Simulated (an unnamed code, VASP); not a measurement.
SnO2: VASP beside the unnamed code

```
CELL_PARAMETERS angstrom
0.00000 2.57165 2.57165
2.57165 0.00000 2.57165
2.57165 2.57165 0.00000
ATOMIC_POSITIONS crystal
Sn 0.00000 0.00000 0.00000
O 0.24439 0.24439 0.24439
O 0.74439 0.74439 0.74439
```

Change from the starting cell: all O atoms moved +0.050 Å, as atom 2 towards its neighbour atom 1 (Sn) at 2.227 Å.

Alike in both runs: task single point; functional PBE; k mesh 16 × 16 × 16; occupations gaussian, width 0.15 eV; no spin polarisation.

|  | VASP | unnamed code |
| --- | --- | --- |
| version | VASP 6.6.1 | unnamed code |
| potentials or method | VASP PAW PBE potentials, release 64 (Sn_d, O) | scalar-relativistic, plane waves, PAW |
| plane-wave cutoff (eV) | 520 | 420 |
| valence electrons in the cell | 26 | 26 |

```tsv
	VASP	unnamed code	unnamed code less VASP
gap on the k mesh at the Fermi level (eV)	none	none	-
pressure (GPa)	0.7	0.2	-0.53
traceless stress, the component that is largest in VASP (GPa)	0.16	0.16	-0.004
rms of the force components (eV/Å)	0.168	0.159	-0.0085
```

Atom by atom the forces differ by 0.008 eV/Å (rms over components). A gap of «none» marks a metal or a gap that the smearing closes. With one functional, cell and mesh, what is left measures potentials, basis and numerics.

How long it took:

- unnamed code: 21 s of wall time on 1 thread of an Intel Xeon Platinum 8259CL (Skylake/Cascade Lake), started by `dft run input.yaml --threads 1 --pin off --max-ram 2560MiB --backend cpu --events-out ev --progress --plain --runs-dir out`.

Each run was timed once on a shared host, so it is rough. A run may also have computed things that aren't shown. The unnamed code was a development build.
